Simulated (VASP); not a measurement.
A run of VASP 6.6.1 is set up as follows.

The input INCAR:

```
PREC = Accurate
ENCUT = 400
EDIFF = 1E-6
ISMEAR = -1
SIGMA = 0.0913
LREAL = Auto
LASPH = T
NELM = 120
ALGO = Normal
ISIF = 2
LWAVE = F
LCHARG = F
GGA = PE
ISYM = -1
NBANDS = 74
GGA_COMPAT = F
```

File KPOINTS:

```
explicit points
1
Reciprocal
  0.25000000   0.25000000   0.25000000 1
```

POSCAR

```
ZrCo2P17
1.0
    6.2302900000     -0.0420620000     -0.1372180000
   -0.0420620000      6.5845580000     -0.0758190000
   -0.1372180000     -0.0758190000      6.5099230000
P Co Zr
17 2 1
Direct
    0.0911411973      0.8956651883      0.0101926938
    0.4157718942      0.0683129863      0.1607594760
    0.5869411675      0.5957043939      0.7399624549
    0.2048886266      0.8605995242      0.5727384491
    0.7055385145      0.8624954343      0.5511395642
    0.8536081796      0.1162604963      0.3025430810
    0.6539524084      0.3818693293      0.3850512506
    0.4462743266      0.8145832621      0.3163394957
    0.6485308704      0.8760748611     -0.0243048606
    0.5993940062      0.1956787721      0.8907201845
    0.1614439371      0.3470672870      0.2373682928
    0.4258283833      0.5679899068      0.0986862281
    0.4464999841      0.1987878297      0.5867304005
    0.9590967706      0.0276736187      0.7423735314
    0.9348234891      0.4691552693      0.5964802491
    0.9685881137      0.6904580172      0.3565479285
    0.1731731482      0.3188593281      0.8568924807
    0.2672618487      0.6447440119      0.8228118800
    1.1313384704      0.2087959656      0.5178357261
    0.8723684770      0.5309991188      0.0274724417
```

Potentials or basis: VASP PAW PBE potentials, release 64 (P, Co, Zr_sv).

The run is started by

```sh
$ cat potpaw_PBE.64/P/POTCAR potpaw_PBE.64/Co/POTCAR potpaw_PBE.64/Zr_sv/POTCAR > POTCAR
$ mpirun -np 1 vasp_std > vasp.out
```

(1) What does it give for the band gap on the k mesh?

(2) Predict the pressure.

(3) Estimate the largest force.

## Answers

(1) zero (an odd number of electrons rules out a gap without spin polarisation).

(2) 21.4 GPa.

(3) 3.059 eV/Å.

Caveat: the atoms stand as in a frame of molecular dynamics; the run has no spin polarisation.

The PBE single point behind this (20 atoms in its input) needed 66 s (wall time) on one MPI rank of Intel Xeon Platinum 8259CL (Skylake/Cascade Lake). The host was shared, so the time is rough.
